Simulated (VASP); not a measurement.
# F (Fm-3m) in VASP: further runs, part 2 of 2

VASP 6.6.1.

## 3. Electric field gradients, PBE

This run uses another cell than the first one, of 10.13 Å³/atom, 1.042 times its volume.

Input file INCAR:

```
SYSTEM = F
PREC = Accurate ; ENCUT = 520
EDIFF = 1E-8 ; ISMEAR = -1
SIGMA = 0.05 ; LREAL = .False.
LASPH = .True. ; NELM = 60
ALGO = Normal ; ISIF = 2
LWAVE = .False. ; LCHARG = .False.
GGA = PE ; LEFG = .True.
NBANDS = 10
```

Input file KPOINTS:

```
Automatic mesh
0
Gamma
  16 16 16
  0 0 0
```

Input file POSCAR:

```
F
1.0
    0.0000000000      1.7172876897      1.7172876897
    1.7172876897      0.0000000000      1.7172876897
    1.7172876897      1.7172876897      0.0000000000
F
1
Direct
    0.0000000000      0.0000000000      0.0000000000
```

Potentials or basis: VASP PAW PBE potentials, release 64 (F).

Run with:

```sh
cat potpaw_PBE.64/F/POTCAR > POTCAR
mpirun -np 1 vasp_std > vasp.out
```

OUTCAR:

```text
SYSTEM = F
   PREC = Accurate
   ENCUT = 520
   EDIFF = 1E-8
   ISMEAR = -1
   LREAL = .False.
   LASPH = .True.
   NELM = 60
   ISIF = 2
   GGA = PE

 ion  position               nearest neighbor table
   1  0.000  0.000  0.000-

  LATTYP: Found a face centered cubic cell.
 ALAT       =     3.4345753794

  Lattice vectors:

 A1 = (   0.0000000000,   1.7172876897,   1.7172876897)
 A2 = (   1.7172876897,   0.0000000000,   1.7172876897)
 A3 = (   1.7172876897,   1.7172876897,   0.0000000000)

Analysis of symmetry for initial positions (statically):
=====================================================================
 Subroutine PRICEL returns:
 Original cell was already a primitive cell.

 Routine SETGRP: Setting up the symmetry group for a
 face centered cubic supercell.
[... 492 lines left out ...]
  in kB       -6.4516325     -6.4516325     -6.4516325      0.0000000      0.0000000     -0.0000000
  external PRESSURE =      -6.4516325 kB  Pullay stress =       0.0000000 kB

 VOLUME and BASIS-vectors are now :
 -----------------------------------------------------------------------------
  energy-cutoff  :      520.00
  volume of cell :       10.13
      direct lattice vectors                 reciprocal lattice vectors
     0.000000000  1.717287690  1.717287690    -0.291156807  0.291156807  0.291156807
     1.717287690  0.000000000  1.717287690     0.291156807 -0.291156807  0.291156807
     1.717287690  1.717287690  0.000000000     0.291156807  0.291156807 -0.291156807

 POSITION                                       TOTAL-FORCE (eV/Angst)
 -----------------------------------------------------------------------------------
      0.00000      0.00000      0.00000        -0.000000     -0.000000     -0.000000
 -----------------------------------------------------------------------------------
    total drift:                                0.000000     -0.000000      0.000000

  FREE ENERGIE OF THE ION-ELECTRON SYSTEM (eV)
  ---------------------------------------------------
  free  energy   TOTEN  =        -0.7792931879 eV

  energy  without entropy=       -0.7561251138  energy(sigma->0) =       -0.76770915

 Electric field gradients (V/A^2)
---------------------------------------------------------------------
 ion       V_xx      V_yy      V_zz      V_xy      V_xz      V_yz
---------------------------------------------------------------------
   1      -0.000    -0.000    -0.000     0.005     0.005     0.005
---------------------------------------------------------------------

 Electric field gradients after diagonalization (V/A^2)
 (convention: |V_zz| > |V_xx| > |V_yy|)
----------------------------------------------------------------------
 ion       V_xx      V_yy      V_zz     asymmetry (V_yy - V_xx)/ V_zz
----------------------------------------------------------------------
   1      -0.005    -0.005     0.011       0.000
----------------------------------------------------------------------

           NMR quadrupolar parameters

 Cq : quadrupolar parameter    Cq=e*Q*V_zz/h
 eta: asymmetry parameters     (V_yy - V_xx)/ V_zz
 Q  : nuclear electric quadrupole moment in mb (millibarn)
----------------------------------------------------------------------
 ion       Cq(MHz)       eta       Q (mb)
----------------------------------------------------------------------
   1       0.000       0.000       1.000
----------------------------------------------------------------------
```

OSZICAR:

```text
N       E                     dE             d eps       ncg     rms          rms(c)
DAV:   1     0.135733274849E+02    0.13573E+02   -0.38472E+03  3142   0.615E+02
DAV:   2    -0.676572237956E+00   -0.14250E+02   -0.13964E+02  3300   0.119E+02
DAV:   3    -0.778882485253E+00   -0.10231E+00   -0.10184E+00  3356   0.853E+00
DAV:   4    -0.778975049158E+00   -0.92564E-04   -0.92562E-04  3190   0.331E-01
DAV:   5    -0.778975209489E+00   -0.16033E-06   -0.16068E-06  3306   0.122E-02    0.138E-01
DAV:   6    -0.779151521460E+00   -0.17631E-03   -0.37702E-04  3242   0.135E-01    0.780E-02
DAV:   7    -0.779269723822E+00   -0.11820E-03   -0.65301E-05  3238   0.639E-02    0.347E-02
DAV:   8    -0.779291498650E+00   -0.21775E-04   -0.21122E-05  3188   0.445E-02    0.143E-03
DAV:   9    -0.779293100002E+00   -0.16014E-05   -0.28182E-07  3332   0.470E-03    0.475E-04
DAV:  10    -0.779293196045E+00   -0.96043E-07   -0.50853E-08  3222   0.169E-03    0.589E-05
DAV:  11    -0.779293187877E+00    0.81685E-08   -0.37867E-10  2030   0.197E-04
   1 F= -.77929319E+00 E0= -.76770915E+00  d E =-.231681E-01
```

stdout:

```text
POSCAR found type information on POSCAR F
 POSCAR found :  1 types and       1 ions
 scaLAPACK will be used
 LDA part: xc-table for (Slater+PW92), standard interpolation
 POSCAR, INCAR and KPOINTS ok, starting setup
 FFT: planning ... GRIDC
 FFT: planning ... GRID_SOFT
 FFT: planning ... GRID
 WAVECAR not read
 entering main loop
ion   1
```

Run time: 17 s. Hardware: 1 thread of Intel Xeon 6975P-C, shared host; peak memory 0.12 GiB.

Results:

| Property | Result |
| --- | --- |
| Free energy | -0.7793 eV |
| Pressure | -0.6 GPa |

Levels at points of the mesh, in eV from the Fermi level:
```csv
k point,band 1,band 2,band 3,band 4,band 5,band 6,band 7,band 8
"(0.00, 0.00, 0.00)",-21.64,0.53,0.53,0.53,13.77,35.18,35.18,35.18
"(0.50, 0.00, 0.00)",-20.06,-3.87,0.13,0.13,20.62,21.89,33.09,33.09
"(0.50, 0.50, 0.00)",-19.57,-3.33,-0.75,-0.75,19.06,24.35,25.39,36.06
```

Caveat: without QUAD_EFG the Cq values of the log hold for a quadrupole moment of 1 mb, not for the nuclei; an odd number of electrons without spin polarisation forces a metal; a magnetic or distorted state may lie lower.

## 4. Electric field gradients, PBE (volume scaled by 0.98)

Changes to INCAR since step 3:

```diff
@@ -4,3 +4,3 @@
 SIGMA = 0.05 ; LREAL = .False.
-LASPH = .True. ; NELM = 60
+LASPH = .True. ; NELM = 80
 ALGO = Normal ; ISIF = 2
```

KPOINTS is that of step 3.

Input file POSCAR:

```
F
1.0
    0.0000000000      1.7057619217      1.7057619217
    1.7057619217      0.0000000000      1.7057619217
    1.7057619217      1.7057619217      0.0000000000
F
1
Direct
    0.0000000000      0.0000000000      0.0000000000
```

Potentials or basis: VASP PAW PBE potentials, release 64 (F).

Run with:

```sh
cat potpaw_PBE.64/F/POTCAR > POTCAR
mpirun -np 1 vasp_std > vasp.out
```

OUTCAR:

```text
SYSTEM = F
   PREC = Accurate
   ENCUT = 520
   EDIFF = 1E-8
   ISMEAR = -1
   LREAL = .False.
   LASPH = .True.
   NELM = 80
   ISIF = 2
   GGA = PE

 ion  position               nearest neighbor table
   1  0.000  0.000  0.000-

  LATTYP: Found a face centered cubic cell.
 ALAT       =     3.4115238434

  Lattice vectors:

 A1 = (   0.0000000000,   1.7057619217,   1.7057619217)
[... 519 lines left out ...]
    total drift:                                0.000000     -0.000000     -0.000000

  FREE ENERGIE OF THE ION-ELECTRON SYSTEM (eV)
  ---------------------------------------------------
  free  energy   TOTEN  =        -0.7785531295 eV

  energy  without entropy=       -0.7560957188  energy(sigma->0) =       -0.76732442

 Electric field gradients (V/A^2)
---------------------------------------------------------------------
 ion       V_xx      V_yy      V_zz      V_xy      V_xz      V_yz
---------------------------------------------------------------------
   1      -0.000     0.000    -0.000     0.005     0.005     0.005
---------------------------------------------------------------------

 Electric field gradients after diagonalization (V/A^2)
 (convention: |V_zz| > |V_xx| > |V_yy|)
----------------------------------------------------------------------
 ion       V_xx      V_yy      V_zz     asymmetry (V_yy - V_xx)/ V_zz
----------------------------------------------------------------------
   1      -0.005    -0.005     0.009       0.000
----------------------------------------------------------------------

           NMR quadrupolar parameters

 Cq : quadrupolar parameter    Cq=e*Q*V_zz/h
 eta: asymmetry parameters     (V_yy - V_xx)/ V_zz
 Q  : nuclear electric quadrupole moment in mb (millibarn)
----------------------------------------------------------------------
 ion       Cq(MHz)       eta       Q (mb)
----------------------------------------------------------------------
   1       0.000       0.000       1.000
----------------------------------------------------------------------
```

OSZICAR:

```text
N       E                     dE             d eps       ncg     rms          rms(c)
DAV:   1     0.140412098596E+02    0.14041E+02   -0.37267E+03  3060   0.615E+02
DAV:   2    -0.650697189599E+00   -0.14692E+02   -0.14306E+02  3334   0.121E+02
DAV:   3    -0.778022943721E+00   -0.12733E+00   -0.12637E+00  3364   0.901E+00
DAV:   4    -0.778134495769E+00   -0.11155E-03   -0.11155E-03  3200   0.350E-01
DAV:   5    -0.778134673947E+00   -0.17818E-06   -0.17819E-06  3338   0.125E-02    0.133E-01
DAV:   6    -0.778393198694E+00   -0.25852E-03   -0.18367E-04  3236   0.937E-02    0.785E-02
DAV:   7    -0.778535387343E+00   -0.14219E-03   -0.62088E-05  3252   0.653E-02    0.279E-02
DAV:   8    -0.778551439234E+00   -0.16052E-04   -0.15765E-05  3222   0.380E-02    0.150E-03
DAV:   9    -0.778553023398E+00   -0.15842E-05   -0.41822E-07  3310   0.560E-03    0.508E-04
DAV:  10    -0.778553133779E+00   -0.11038E-06   -0.35164E-08  3262   0.134E-03    0.607E-05
DAV:  11    -0.778553129464E+00    0.43144E-08   -0.30837E-10  1940   0.186E-04
   1 F= -.77855313E+00 E0= -.76732442E+00  d E =-.224574E-01
```

Wall time 20 s (1 thread of Intel Xeon 6975P-C, shared host); peak memory 0.12 GiB.

What came out:

| Item | Value |
| --- | --- |
| Free energy | -0.7786 eV |
| Pressure | 0.4 GPa |

Caveat: the cell differs from its parent crystal (volume scaled by 0.98); without QUAD_EFG the Cq values of the log hold for a quadrupole moment of 1 mb, not for the nuclei; an odd number of electrons without spin polarisation forces a metal; a magnetic or distorted state may lie lower.

## 5. Summary

```tsv
cell	gap on the mesh (eV)	pressure (GPa)
a = 2.396 Å, angles 60.0°, 1 atom	none	1.7
a = 2.429 Å, angles 60.0°, 1 atom	none	-0.6
a = 2.412 Å, angles 60.0°, 1 atom	none	0.4
```

Alike in all rows: task electric field gradients; level PBE; potentials or basis VASP PAW PBE potentials, release 64 (F); no spin polarisation; k mesh 16 × 16 × 16; cutoff (eV) 520; smearing fermi-dirac 0.05 eV.

Caveats: an odd number of electrons without spin polarisation forces a metal; a magnetic or distorted state may lie lower.

Absolute energies hang on the potentials; compare differences alone.
